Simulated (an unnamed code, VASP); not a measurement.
## One calculation of CsNa3, two programs

File INCAR:

```
SYSTEM = CsNa3
PREC = Accurate
ENCUT = 520
EDIFF = 1E-6
ISMEAR = -1
SIGMA = 0.1
LREAL = .FALSE.
LASPH = .TRUE.
NELM = 100
ALGO = Normal
ISIF = 2
LWAVE = .FALSE.
LCHARG = .FALSE.
NBANDS = 23
```

Contents of KPOINTS:

```
regular mesh
0
G
  4 4 4
  0 0 0
```

File POSCAR:

```
CsNa3
1.0
    0.0000000000      4.7311220000      4.7311220000
    4.7311220000      0.0000000000      4.7311220000
    4.7311220000      4.7311220000      0.0000000000
Cs Na
1 3
Direct
    0.0000000000      0.0000000000      0.0000000000
    0.2500000000      0.2500000000      0.2500000000
    0.7500000000      0.7500000000      0.7500000000
    0.5000000000      0.5000000000      0.5000000000
```

Input for the unnamed code:

```yaml
crystal:
  lattice:
    - [0.0, 4.731122, 4.731122]
    - [4.731122, 0.0, 4.731122]
    - [4.731122, 4.731122, 0.0]
  atoms:
    - { symbol: Cs, position: [0.0, 0.0, 0.0] }
    - { symbol: Na, position: [0.25, 0.25, 0.25] }
    - { symbol: Na, position: [0.75, 0.75, 0.75] }
    - { symbol: Na, position: [0.5, 0.5, 0.5] }
basis:
  ecutwfc: 470.0
kpoints:
  mp_grid:
    grid: [4, 4, 4]
hamiltonian:
  xc: lda
scf:
  max_iter: 60
  occupations:
    method: fermi_dirac
output:
  dos:
    de: 0.05
    method:
      smearing:
        sigma: 0.1
    projected: true
  stress: true
  eigenvalues: true
```

Alike in both runs: task single point; functional LDA; k mesh 4 × 4 × 4; no spin polarisation.

```csv
,VASP,unnamed code
version,VASP 6.6.1,unnamed code
potentials or method,"VASP PAW LDA potentials, release 64 (Cs_sv, Na_pv), cutoff 520 eV","plane waves, PAW"
occupations,"fermi-dirac, width 0.1 eV",fermi-dirac
valence electrons in the cell,30,36
```

```tsv
	VASP	unnamed code	unnamed code less VASP
gap on the k mesh at the Fermi level (eV)	none	none	-
pressure (GPa)	-0.6	-0.5	+0.01
```

LDA's correlation is that of Perdew and Zunger in VASP and of Perdew and Wang (1992) in the unnamed code. A gap of «none» marks a metal or a gap that the smearing closes. VASP's potentials hold 30 valence electrons a cell and the unnamed code's 36, so a difference there can come from the potentials and not from the codes.

Neither program's run includes spin-orbit coupling.
